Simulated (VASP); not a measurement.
Here is a VASP 6.6.1 calculation.

File INCAR:

```
  PREC = Accurate
  ENCUT = 600
  EDIFF = 1E-6
  ISMEAR = 0
  SIGMA = 0.02
  LREAL = False
  LASPH = True
  NELM = 60
  ALGO = Normal
  ISIF = 3
  LWAVE = False
  LCHARG = False
  GGA = PE
  IBRION = 2
  NSW = 80
  EDIFFG = -0.01
```

File KPOINTS:

```
Automatic mesh
0
Gamma
  8 8 8
```

Contents of POSCAR:

```
HfO2
1.0
   -2.0155992946      2.0155992946      5.3802048363
    2.0155992946     -2.0155992946      5.3802048363
    2.0155992946      2.0155992946     -5.3802048363
Hf O
2 4
Direct
    0.0000000000      0.0000000000      0.0000000000
    0.7500000000      0.2500000000      0.5000000000
    0.7988187037      0.7988187037      0.0000000000
    0.2011812963      0.2011812963      0.0000000000
    0.9511812963      0.4511812963      0.5000000000
    0.5488187037      0.0488187037      0.5000000000
```

Potentials or basis: VASP PAW PBE potentials, release 64 (Hf_pv, O).

The run is started by

```console
$ cat potpaw_PBE.64/Hf_pv/POTCAR potpaw_PBE.64/O/POTCAR > POTCAR
$ mpirun -np 1 vasp_std > vasp.out
```

Question: Estimate the relaxed volume.

Answer: 14.13 Å³/atom.

Question: What does it give for the band gap on the k mesh?

Answer: 4.44 eV (least direct gap 4.68 eV).

Question: What does it give for the space group after relaxing (to 0.1 Å)?

Answer: I4_1/amd (No. 141).

Final structure:
```
Hf O
1.0
    -2.00237    2.00237    5.28609
     2.00237   -2.00237    5.28609
     2.00237    2.00237   -5.28609
Hf O
2 4
Cartesian
  0.0000 0.0000 0.0000
  0.0000 2.0024 2.6430
  0.0000 0.0000 8.4369
  0.0000 0.0000 2.1353
  0.0000 2.0024 4.7784
  0.0000 2.0024 0.5077
```

Caveat: spin-orbit coupling is left out, which moves the levels of the heavy elements. A k mesh can miss the band edges.

The PBE cell relaxation behind this (6 atoms in its input) took 23 min on one MPI rank of Intel Xeon Platinum 8375C (Ice Lake). The host was shared, so the time is rough.
